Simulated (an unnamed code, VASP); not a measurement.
## Two plane-wave programs on Na3LiB5

INCAR

```
PREC = Accurate ; ENCUT = 600
EDIFF = 1E-6 ; ISMEAR = 0
SIGMA = 0.1 ; LREAL = False
LASPH = True ; NELM = 60
ALGO = Normal ; ISIF = 3
LWAVE = False ; LCHARG = False
GGA = PE ; IBRION = 2
NSW = 90 ; EDIFFG = -0.04
```

File KPOINTS:

```
regular mesh
0
Gamma
  4 4 4
```

POSCAR

```
Na3LiB5
1.0
    4.8012090200      0.0000000000      0.0000000000
    0.0000000000      4.8012090200      0.0000000000
    0.0000000000      0.0000000000      4.2961012400
Na Li B
3 1 5
Direct
    0.5000000000      0.5000000000      0.5000000000
    0.0000000000      0.5000000000      0.1913696000
    0.5000000000      0.0000000000      0.8086304000
    0.0000000000      0.0000000000      0.0000000000
    0.1969920600      0.5000000000      0.8114991500
    0.8030079400      0.5000000000      0.8114991500
    0.5000000000      0.8030079400      0.1885008500
    0.5000000000      0.1969920600      0.1885008500
    0.0000000000      0.0000000000      0.5000000000
```

Input for the unnamed code:

```yaml
crystal:
  lattice:
    - [4.80120902, 0.0, 0.0]
    - [0.0, 4.80120902, 0.0]
    - [0.0, 0.0, 4.29610124]
  atoms:
    - { symbol: Na, position: [0.5, 0.5, 0.5] }
    - { symbol: Na, position: [0.0, 0.5, 0.1913696] }
    - { symbol: Na, position: [0.5, 0.0, 0.8086304] }
    - { symbol: Li, position: [0.0, 0.0, 0.0] }
    - { symbol: B, position: [0.19699206, 0.5, 0.81149915] }
    - { symbol: B, position: [0.80300794, 0.5, 0.81149915] }
    - { symbol: B, position: [0.5, 0.80300794, 0.18850085] }
    - { symbol: B, position: [0.5, 0.19699206, 0.18850085] }
    - { symbol: B, position: [0.0, 0.0, 0.5] }
basis:
  ecutwfc: 420
kpoints:
  mp_grid: { grid: [4, 4, 4] }
hamiltonian:
  xc: pbe
scf:
  occupations: { method: gaussian, width: 0.1 }
  lower_state_search: "off"
output:
  forces: true
  stress: true
  eigenvalues: true
relax:
  adjacent_minimum: "off"
  f_tol: 0.04
  max_steps: 70
  cell: { stress_tol: 0.4 }
```

Alike in both runs: task relaxation of cell and atoms; functional PBE; k mesh 4 × 4 × 4; occupations gaussian, width 0.1 eV; no spin polarisation.

|  | VASP | unnamed code |
| --- | --- | --- |
| version | VASP 6.6.1 | unnamed code |
| potentials or method | VASP PAW PBE potentials, release 64 (Na_pv, Li_sv, B), cutoff 600 eV | scalar-relativistic, plane waves, PAW |
| valence electrons in the cell | 39 | 45 |

The unnamed code gave:

| Item | Value |
| --- | --- |
| gap on the k mesh at the Fermi level, each at its own relaxed structure (eV) | none |
| relaxed volume (Å³/atom) | 16.99 |
| relaxed cell length with the largest relative difference (Å) | 9.691 |

Problem. Which values does VASP return?

Solution. gap on the k mesh at the Fermi level, each at its own relaxed structure (eV): none; relaxed volume (Å³/atom): 13.86; relaxed cell length with the largest relative difference (Å): 7.469.

A gap of «none» marks a metal or a gap that the smearing closes. One of these differences is far larger than is usual between the two programs; its cause wasn't traced. VASP's potentials hold 39 valence electrons a cell and the unnamed code's 45, so a difference there can come from the potentials and not from the codes.

The k mesh is coarse, so the values compare programs but aren't converged. Noted on VASP's run: the cutoff is short for stress, so the pressure is rough; the volume moved by over 15 %.

How long it took:

|  | unnamed code | VASP |
| --- | --- | --- |
| wall time | 124 s | not given |
| run on | 1 thread | 1 core |
| processor | Intel Xeon 6975P-C (Granite Rapids) | Intel Xeon 6975P-C (Granite Rapids) |
| launch command | `dft run input.yaml --threads 1 --pin off --max-ram 2560MiB --backend cpu --events-out ev --progress --plain --runs-dir out` | `mpirun -np 1 vasp_std > vasp.out` |

Each run was timed once on a shared host, so it is rough. The unnamed code's time covers its whole relaxation, of 40 steps. The unnamed code was a development build.
